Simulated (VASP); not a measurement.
# ZrB2 (P6/mmm) in VASP: a series of runs, part 2 of 2

VASP 6.6.1. The steps go on from the part before.

**4. Elastic constants, PBE**

INCAR reads:

```
SYSTEM = ZrB2
  PREC = Accurate
  ENCUT = 600
  EDIFF = 1E-8
  ISMEAR = -1
  SIGMA = 0.05
  LREAL = .False.
  LASPH = .True.
  NELM = 100
  ALGO = Normal
  ISIF = 3
  LWAVE = .False.
  LCHARG = .True.
  GGA = PE
  NBANDS = 16
  IBRION = 6
  NFREE = 2
  POTIM = 0.015
  NSW = 1
```

KPOINTS reads:

```
Automatic mesh
0
Gamma
  7 7 6
  0 0 0
```

POSCAR reads:

```
ZrB2
1.0
    3.1700000000      0.0000000000      0.0000000000
   -1.5850000000      2.7453005300      0.0000000000
    0.0000000000      0.0000000000      3.5330000000
Zr B
1 2
Direct
    0.0000000000      0.0000000000      0.0000000000
    0.6666666667      0.3333333333      0.5000000000
    0.3333333333      0.6666666667      0.5000000000
```

Potentials or basis: VASP PAW PBE potentials, release 64 (Zr_sv, B).

Started as:

```sh
$ cat potpaw_PBE.64/Zr_sv/POTCAR potpaw_PBE.64/B/POTCAR > POTCAR
$ mpirun -np 1 vasp_std > vasp.out
```

OUTCAR:

```text
SYSTEM = ZrB2
   PREC = Accurate
   ENCUT = 600
   EDIFF = 1E-8
   ISMEAR = -1
   LREAL = .False.
   LASPH = .True.
   NELM = 100
   ISIF = 3
   GGA = PE
   IBRION = 6
   NFREE = 2
   POTIM = 0.015
   NSW = 1

 ion  position               nearest neighbor table
   1  0.000  0.000  0.000-   2 2.54   3 2.54   2 2.54   3 2.54   2 2.54   2 2.54   3 2.54   3 2.54
                             2 2.54   2 2.54   3 2.54   3 2.54
   2  0.667  0.333  0.500-   3 1.83   3 1.83   3 1.83   1 2.54   1 2.54   1 2.54   1 2.54   1 2.54
                             1 2.54
   3  0.333  0.667  0.500-   2 1.83   2 1.83   2 1.83   1 2.54   1 2.54   1 2.54   1 2.54   1 2.54
                             1 2.54

  LATTYP: Found a hexagonal cell.
 ALAT       =     3.1700000000
 C/A-ratio  =     1.1145110410

  Lattice vectors:

 A1 = (   3.1700000000,   0.0000000000,   0.0000000000)
 A2 = (  -1.5850000000,   2.7453005300,   0.0000000000)
 A3 = (   0.0000000000,   0.0000000000,   3.5330000000)

Analysis of symmetry for initial positions (statically):
=====================================================================
 Subroutine PRICEL returns:
 Original cell was already a primitive cell.

 Routine SETGRP: Setting up the symmetry group for a
 hexagonal supercell.

 Subroutine GETGRP returns: Found 24 space group operations
 (whereof 24 operations were pure point group operations)
 out of a pool of 24 trial point group operations.

The static configuration has the point symmetry D_6h.

Analysis of symmetry for dynamics (positions and initial velocities):
=====================================================================
 Subroutine PRICEL returns:
 Original cell was already a primitive cell.

 Routine SETGRP: Setting up the symmetry group for a
 hexagonal supercell.

 Subroutine GETGRP returns: Found 24 space group operations
 (whereof 24 operations were pure point group operations)
 out of a pool of 24 trial point group operations.

The dynamic configuration has the point symmetry D_6h.

 Subroutine INISYM returns: Found 24 space group operations
 (whereof 24 operations are pure point group operations),
 and found     1 'primitive' translations

----------------------------------------------------------------------------------------

                                     Primitive cell

  volume of cell :      30.7463

  direct lattice vectors                    reciprocal lattice vectors
     3.170000000  0.000000000  0.000000000     0.315457413  0.182129422  0.000000000
    -1.585000000  2.745300530  0.000000000     0.000000000  0.364258845  0.000000000
     0.000000000  0.000000000  3.533000000     0.000000000  0.000000000  0.283045570

  length of vectors
     3.170000000  3.170000000  3.533000000     0.364258845  0.364258845  0.283045570
[... 244 lines left out ...]

 number of electron      18.0000000 magnetization

------------------------ aborting loop because EDIFF is reached ----------------------------------------
[... 69 lines left out ...]
--------------------------------------- Ionic step       21  -------------------------------------------

 number of electron      18.0000000 magnetization

 Free energy of the ion-electron system (eV)
  ---------------------------------------------------
  ext. energy  EPLUGINS =         0.00000000
  ---------------------------------------------------
  free energy    TOTEN  =       -24.97292461 eV

  energy without entropy =      -24.96993533  energy(sigma->0) =      -24.97142997

 E-fermi :  10.3325     XC(G=0): -12.4437

 val. band max:       10.1899131976   @ k =   0.0000   0.1429   0.3333
 cond. band min:      10.3353322059   @ k =   0.4286   0.1429   0.0000
 fundamental gap:      0.1454190082
 Fermi energy:        10.3324652814

 k-point     1 :       0.0000    0.0000    0.0000
  band No.  band energies     occupation
      1     -38.1034      2.00000
      2     -16.2923      2.00000
      3     -15.7366      2.00000
      4     -15.7366      2.00000
      5      -2.2059      2.00000
      6       7.8937      2.00000
[... 433 lines left out ...]
      3     -16.3197      2.00000
      4     -16.2123      2.00000
      5       1.3477      2.00000
      6       2.7102      2.00000
[... 8 lines left out ...]
     15      18.8776      0.00000
     16      20.2782      0.00000

 [... further k-points ...]
[... 5 lines left out ...]
  --------------------------------------------------------------------------------------
  -------------------------------------------------------------------------------------
  Total        0.1609297      0.1609297      0.2255300      0.0000000      0.0000000      0.0000000
  in kB        8.3859810      8.3859810     11.7522776      0.0000000      0.0000000      0.0000000
  external PRESSURE =       9.5080799 kB  Pullay stress =       0.0000000 kB
[... 18 lines left out ...]
  FREE ENERGIE OF THE ION-ELECTRON SYSTEM (eV)
  ---------------------------------------------------
  free  energy   TOTEN  =       -24.9729246125 eV

  energy  without entropy=      -24.9699353275  energy(sigma->0) =      -24.97142997

 INTERNAL STRAIN TENSORS FROM STRAINED CELLS
 ============================================

 INTERNAL STRAIN TENSOR FOR ION    1 for displacements in x,y,z  (eV/Angst):
          X           Y           Z          XY          YZ          ZX
  --------------------------------------------------------------------------------
  x    -0.00000     0.00000     0.00000     0.00000     0.00000     0.00000
  y     0.00000     0.00000     0.00000    -0.00000     0.00000    -0.00000
  z     0.00000     0.00000     0.00000     0.00000     0.00000     0.00000

 INTERNAL STRAIN TENSORS FROM DISPLACED ATOMS
 ============================================

 INTERNAL STRAIN TENSOR FOR ION    1 for displacements in x,y,z  (eV/Angst):
          X           Y           Z          XY          YZ          ZX
  --------------------------------------------------------------------------------
  x     0.00000     0.00000     0.00000     0.00000     0.00000     0.00000
  y     0.00000     0.00000     0.00000     0.00000     0.00000     0.00000
  z     0.00000     0.00000     0.00000     0.00000     0.00000     0.00000

 INTERNAL STRAIN TENSOR FOR ION    3 for displacements in x,y,z  (eV/Angst):
          X           Y           Z          XY          YZ          ZX
  --------------------------------------------------------------------------------
  x     0.00000     0.00000     0.00000     3.04077     0.00000     0.00000
  y     3.04077    -3.04077     0.00000     0.00000     0.00000     0.00000
  z     0.00000     0.00000     0.00000    -0.00000     0.00000     0.00000

 Eigenvectors and eigenvalues of the dynamical matrix
 ----------------------------------------------------

   1 f  =   22.571422 THz   141.820428 2PiTHz  752.901600 cm-1    93.347859 meV
             X         Y         Z           dx          dy          dz
      0.000000  0.000000  0.000000     0.000000    0.000000   -0.000000
      1.585000  0.915100  1.766500     0.000008    0.707107   -0.000000
     -0.000000  1.830200  1.766500    -0.000008   -0.707107    0.000000
[... 43 lines left out ...]
   9 f/i=    0.001764 THz     0.011082 2PiTHz    0.058830 cm-1     0.007294 meV
             X         Y         Z           dx          dy          dz
      0.000000  0.000000  0.000000    -0.000000   -0.000000   -0.899052
      1.585000  0.915100  1.766500    -0.000000   -0.000000   -0.309601
     -0.000000  1.830200  1.766500    -0.000000   -0.000000   -0.309601

--------------------------------------------------------------------------------------------------------

 ELASTIC MODULI CONTR FROM IONIC RELAXATION (kBar)
 Direction    XX          YY          ZZ          XY          YZ          ZX
 --------------------------------------------------------------------------------
 XX         -42.7594     42.7594     -0.0000     -0.0000      0.0000      0.0000
 YY          42.7594    -42.7594      0.0000      0.0000      0.0000      0.0000
 ZZ          -0.0000      0.0000     -0.0000     -0.0000      0.0000      0.0000
 XY          -0.0000      0.0000     -0.0000    -42.7594      0.0000      0.0000
 YZ           0.0000      0.0000      0.0000      0.0000      0.0000      0.0000
 ZX           0.0000      0.0000      0.0000      0.0000      0.0000      0.0000
 --------------------------------------------------------------------------------

 TOTAL ELASTIC MODULI (kBar)
 Direction    XX          YY          ZZ          XY          YZ          ZX
 --------------------------------------------------------------------------------
 XX        5689.7364    550.5647   1246.1900     -0.0000     -0.0000      0.0000
 YY         550.5647   5689.7364   1246.1900      0.0000      0.0000     -0.0000
 ZZ        1246.1900   1246.1900   4327.6146     -0.0000      0.0000      0.0000
 XY          -0.0000      0.0000     -0.0000   2569.5858      0.0000      0.0000
 YZ          -0.0000      0.0000      0.0000     -0.0000   2532.7264      0.0000
 ZX           0.0000     -0.0000      0.0000      0.0000      0.0000   2532.7269
 --------------------------------------------------------------------------------
```

OSZICAR:

```text
N       E                     dE             d eps       ncg     rms          rms(c)
DAV:   1     0.113790753563E+03    0.11379E+03   -0.10467E+04  1024   0.125E+03
DAV:   2    -0.228630189419E+02   -0.13665E+03   -0.13020E+03  1336   0.303E+02
[... 235 lines left out ...]
DAV:   1    -0.249743479735E+02   -0.14234E-02   -0.67653E-01  1296   0.435E+00    0.177E-01
DAV:   2    -0.249732221797E+02    0.11258E-02   -0.56019E-03  1616   0.512E-01    0.854E-02
DAV:   3    -0.249729229961E+02    0.29918E-03   -0.70900E-04  1560   0.166E-01    0.196E-02
DAV:   4    -0.249729240599E+02   -0.10638E-05   -0.74885E-05  1600   0.645E-02    0.704E-03
DAV:   5    -0.249729245430E+02   -0.48307E-06   -0.10017E-06  1624   0.792E-03    0.303E-03
DAV:   6    -0.249729246111E+02   -0.68079E-07   -0.86827E-08  1528   0.300E-03    0.293E-04
DAV:   7    -0.249729246125E+02   -0.14243E-08   -0.33609E-09   968   0.586E-04
  21 F= -.24972925E+02 E0= -.24971430E+02  d E =-.298928E-02
```

stdout:

```text
POSCAR found type information on POSCAR ZrB
 POSCAR found :  2 types and       3 ions
 scaLAPACK will be used
 LDA part: xc-table for (Slater+PW92), standard interpolation
 POSCAR, INCAR and KPOINTS ok, starting setup
 FFT: planning ... GRIDC
 FFT: planning ... GRID_SOFT
 FFT: planning ... GRID
 WAVECAR not read
 entering main loop
 Found     4 degrees of freedom:
 Adding 6 more for cell shape distortion
 Finite differences POTIM= 0.01500 DOF=  10
 bond charge predicted
 Finite differences progress:
 bond charge predicted
 Finite differences progress:
 bond charge predicted
 Finite differences progress:
 bond charge predicted
 Finite differences progress:
 bond charge predicted
 Finite differences progress:
 bond charge predicted
 Finite differences progress:
 bond charge predicted
 Finite differences progress:
 bond charge predicted
 Finite differences progress:
 bond charge predicted
 Finite differences progress:
 bond charge predicted
 Finite differences progress:
 bond charge predicted
 Finite differences progress:
 bond charge predicted
 Finite differences progress:
 bond charge predicted
 Finite differences progress:
 bond charge predicted
 Finite differences progress:
 bond charge predicted
 Finite differences progress:
 bond charge predicted
 Finite differences progress:
 bond charge predicted
 Finite differences progress:
 bond charge predicted
 Finite differences progress:
 bond charge predicted
 Finite differences progress:
 bond charge predicted
 Finite differences progress:
```

Run time: 17 min. Hardware: 1 thread of AMD EPYC 7R13, shared host; peak memory 0.22 GiB.

What came out:

- Voigt bulk modulus: 243 GPa
- Highest phonon frequency at Γ, LO-TO splitting left out: 753 cm⁻¹

Phonon frequencies in cm⁻¹ (negative: imaginary):
```
              q point                    frequencies
(0.000, 0.000, 0.000)  0 0 0 449 449 466 537 753 753
```

Elastic tensor in Voigt notation (GPa, in the Cartesian axes of the cell as first typed):
```
570  56 126   0   0   0
 56 570 126   0   0   0
126 126 434   0   0   0
  0   0   0 253   0   0
  0   0   0   0 253   0
  0   0   0   0   0 257
```

Clamped-ion elastic tensor (GPa):
```
574  52 126   0   0   0
 52 574 126   0   0   0
126 126 434   0   0   0
  0   0   0 253   0   0
  0   0   0   0 253   0
  0   0   0   0   0 261
```

On the elastic constants: the cell is under a pressure of 0.94 GPa, the mean of the first three numbers on OUTCAR's first "in kB" line. That line isn't among those quoted here. By convention, VASP's IBRION = 6 tables give the curvature of the energy in logarithmic strain, while the moduli and stability follow from the slopes of stress against strain. In a stressed cell the two differ by the pressure in the nine constants of the upper-left block (C11, C12, …, C33). So 0.94 GPa was added to those nine, and the others, such as C44, are unchanged. That makes C11 570 GPa in place of 569, and the Voigt bulk modulus 243 GPa in place of 242. The table in the OUTCAR excerpt is as VASP printed it.

**5. Elastic constants, PBEsol**

INCAR reads:

```
PREC = Accurate
ENCUT = 600
EDIFF = 1E-8
ISMEAR = -1
SIGMA = 0.05
LREAL = False
LASPH = True
NELM = 100
ALGO = Normal
ISIF = 3
LWAVE = False
LCHARG = True
GGA = PS
NBANDS = 16
IBRION = 6
NFREE = 2
POTIM = 0.015
NSW = 1
```

KPOINTS reads:

```
Automatic mesh
0
Gamma
  7 7 6
```

POSCAR is that of step 4.

Potentials or basis: VASP PAW PBE potentials, release 64 (Zr_sv, B).

Started as:

```sh
$ cat potpaw_PBE.64/Zr_sv/POTCAR potpaw_PBE.64/B/POTCAR > POTCAR
$ mpirun -np 1 vasp_std > vasp.out
```

OUTCAR:

```text
PREC = Accurate
   ENCUT = 600
   EDIFF = 1E-8
   ISMEAR = -1
   LREAL = False
   LASPH = True
   NELM = 100
   ISIF = 3
   GGA = PS
   IBRION = 6
   NFREE = 2
   POTIM = 0.015
   NSW = 1

 ion  position               nearest neighbor table
   1  0.000  0.000  0.000-   2 2.54   3 2.54   2 2.54   3 2.54   2 2.54   2 2.54   3 2.54   3 2.54
                             2 2.54   2 2.54   3 2.54   3 2.54
[... 921 lines left out ...]
     -0.000000  1.830200  1.766500    -0.000040   -0.707107    0.000000
[... 43 lines left out ...]
   9 f/i=    0.001147 THz     0.007206 2PiTHz    0.038256 cm-1     0.004743 meV
             X         Y         Z           dx          dy          dz
      0.000000  0.000000  0.000000    -0.000000    0.000000   -0.899071
      1.585000  0.915100  1.766500    -0.000000    0.000000   -0.309574
     -0.000000  1.830200  1.766500    -0.000000    0.000000   -0.309574

--------------------------------------------------------------------------------------------------------

 ELASTIC MODULI CONTR FROM IONIC RELAXATION (kBar)
 Direction    XX          YY          ZZ          XY          YZ          ZX
 --------------------------------------------------------------------------------
 XX         -31.0959     31.0959      0.0000      0.0000     -0.0000      0.0000
 YY          31.0959    -31.0959      0.0000     -0.0000      0.0000      0.0000
 ZZ           0.0000      0.0000      0.0000      0.0000      0.0000      0.0000
 XY           0.0000     -0.0000      0.0000    -31.0959      0.0000      0.0000
 YZ          -0.0000      0.0000      0.0000      0.0000     -0.0000      0.0000
 ZX           0.0000      0.0000      0.0000      0.0000      0.0000      0.0000
 --------------------------------------------------------------------------------

 TOTAL ELASTIC MODULI (kBar)
 Direction    XX          YY          ZZ          XY          YZ          ZX
 --------------------------------------------------------------------------------
 XX        5677.4543    517.6649   1219.2107      0.0000     -0.0000      0.0000
 YY         517.6649   5677.4543   1219.2107     -0.0000      0.0000     -0.0000
 ZZ        1219.2107   1219.2107   4299.4883      0.0000     -0.0000      0.0000
 XY           0.0000     -0.0000      0.0000   2579.8947      0.0000      0.0000
 YZ          -0.0000      0.0000     -0.0000      0.0000   2522.7723      0.0000
 ZX           0.0000      0.0000      0.0000      0.0000      0.0000   2522.7726
 --------------------------------------------------------------------------------
```

OSZICAR:

```text
N       E                     dE             d eps       ncg     rms          rms(c)
DAV:   1     0.112135433119E+03    0.11214E+03   -0.10458E+04  1024   0.125E+03
DAV:   2    -0.241717629263E+02   -0.13631E+03   -0.12989E+03  1336   0.303E+02
DAV:   3    -0.288616358358E+02   -0.46899E+01   -0.46622E+01  1656   0.486E+01
[... 242 lines left out ...]
DAV:   3    -0.263920847535E+02    0.29066E-03   -0.67371E-04  1584   0.161E-01    0.191E-02
DAV:   4    -0.263920842711E+02    0.48232E-06   -0.69998E-05  1576   0.627E-02    0.658E-03
DAV:   5    -0.263920844401E+02   -0.16896E-06   -0.84822E-07  1640   0.730E-03    0.276E-03
DAV:   6    -0.263920844520E+02   -0.11935E-07   -0.53610E-08  1544   0.246E-03    0.237E-04
DAV:   7    -0.263920844535E+02   -0.14413E-08   -0.23542E-09   896   0.486E-04
  21 F= -.26392084E+02 E0= -.26390632E+02  d E =-.290408E-02
```

Run time: 8.2 min. Hardware: 1 thread of Intel Xeon 6975P-C, shared host; peak memory 0.25 GiB.

Results:

| Quantity | Value |
| --- | --- |
| Voigt bulk modulus | 236 GPa |
| Highest phonon frequency at Γ, LO-TO splitting left out | 757 cm⁻¹ |

Phonon frequencies in cm⁻¹ (negative: imaginary):
```tsv
q point	frequencies
(0.000, 0.000, 0.000)	0 0 0 449 449 461 538 757 757
```

Elastic tensor in Voigt notation (GPa, in the Cartesian axes of the cell as first typed):
```
564  48 118   0   0   0
 48 564 118   0   0   0
118 118 426   0   0   0
  0   0   0 252   0   0
  0   0   0   0 252   0
  0   0   0   0   0 258
```

Clamped-ion elastic tensor (GPa):
```
567  45 118   0   0   0
 45 567 118   0   0   0
118 118 426   0   0   0
  0   0   0 252   0   0
  0   0   0   0 252   0
  0   0   0   0   0 261
```

On the elastic constants: here the pressures along x, y and z are −3.4, −3.4 and −4.4 GPa, so each of the nine constants of the upper-left block (C11, C12, …, C33) had the mean of the pressures along its two axes added. For a stress that isn't hydrostatic this is approximate, and the constants may still be off by about 0.99 GPa. That makes C11 564 GPa in place of 568, and the Voigt bulk modulus 236 GPa in place of 240. The table in the OUTCAR excerpt is as VASP printed it.

Caveat: the cell is under stress, which shifts elastic constants; the PAW data sets were made with another functional, which shifts forces and pressure a little.
